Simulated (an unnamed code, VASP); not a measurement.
## Two plane-wave programs on Cu2O

```
Cu O
1.0
     4.24567    0.00000    0.00000
     0.00000    4.24567    0.00000
     0.00000    0.00000    4.24567
Cu O
4 2
Direct
  0.25000 0.25000 0.25000
  0.25000 0.75000 0.75000
  0.75000 0.75000 0.25000
  0.75000 0.25000 0.75000
  0.00000 0.00000 0.00000
  0.50000 0.50000 0.50000
```

Alike in both runs: task single point; functional r2SCAN; k mesh 8 × 8 × 8; occupations gaussian, width 0.05 eV; collinear spin.

|  | VASP | unnamed code |
| --- | --- | --- |
| version | VASP 6.6.1 | unnamed code |
| potentials or method | VASP PAW PBE potentials, release 64 (Cu, O) | scalar-relativistic, plane waves, PAW |
| plane-wave cutoff (eV) | 660 | 500 |
| valence electrons in the cell | 56 | 88 |

```csv
,VASP,unnamed code,unnamed code less VASP
gap on the k mesh at the Fermi level (eV),0.79,0.79,+0.005
least direct gap on the mesh (eV),0.79,0.79,+0.005
pressure (GPa),0.8,0.0,-0.81
net moment per atom (μB),0.00,0.00,0.000
```

VASP's potentials were made for PBE, not for r2SCAN. With one functional, cell and mesh, what is left measures potentials, basis and numerics. VASP's potentials hold 56 valence electrons a cell and the unnamed code's 88, so a difference there can come from the potentials and not from the codes. The unnamed code's warnings: seeded moment not kept, stability check not made.

Time and hardware:

|  | VASP | unnamed code |
| --- | --- | --- |
| wall time | not given | 47 s |
| run on | 4 cores (one MPI rank each) | 4 threads |
| processor | virtual AMD Turin | Arm Neoverse V2 |
| launch command | `mpirun -np 4 vasp_std > vasp.out` | `dft run input.yaml --threads 4 --pin off --max-ram 10240MiB --backend cpu --events-out ev --progress --plain --runs-dir out` |

Each time is that of a single run on a shared host, so it is rough. A run may also have computed things that aren't shown. The unnamed code was a development build. These times show the scale of the cost.
